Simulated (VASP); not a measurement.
Al16O23 (a cell with a defect), 39 atoms in the cell. The cell holds a defect, 39 atoms: a = 6.988 Å, b = 6.988 Å, c = 6.988 Å, α = 85.73°, β = 85.73°, γ = 85.73°. 

| Property | Result |
| --- | --- |
| Program | VASP 6.6.1 |
| Task | single point |
| Functional | PBEsol |
| Potentials or basis | VASP PAW PBE potentials, release 64 (Al, O) |
| Cutoff | 520 eV |
| k mesh | 2 × 2 × 2 |
| Occupations | gaussian, width 0.05 eV |
| Spin | no spin polarisation |
| Dipole correction | no |
| Charge | 2 |
| Further INCAR settings | LREAL = Auto; ALGO = Normal; EDIFF = 1e-07; NBANDS = 118; NELECT = 184.0 |

Potentials or basis: VASP PAW PBE potentials, release 64 (Al, O).

The run is started by

```console
$ cat potpaw_PBE.64/Al/POTCAR potpaw_PBE.64/O/POTCAR > POTCAR
$ mpirun -np 1 vasp_std > vasp.out
```

Hardware: 1 thread of Intel Xeon 8481C, on a shared host.

Task: Estimate the wall time of this run.

Result: Run time: 9.1 min on 1 thread of Intel Xeon 8481C, on a shared host, peak memory 0.49 GiB. Counts: scf iterations 17, k points 8.
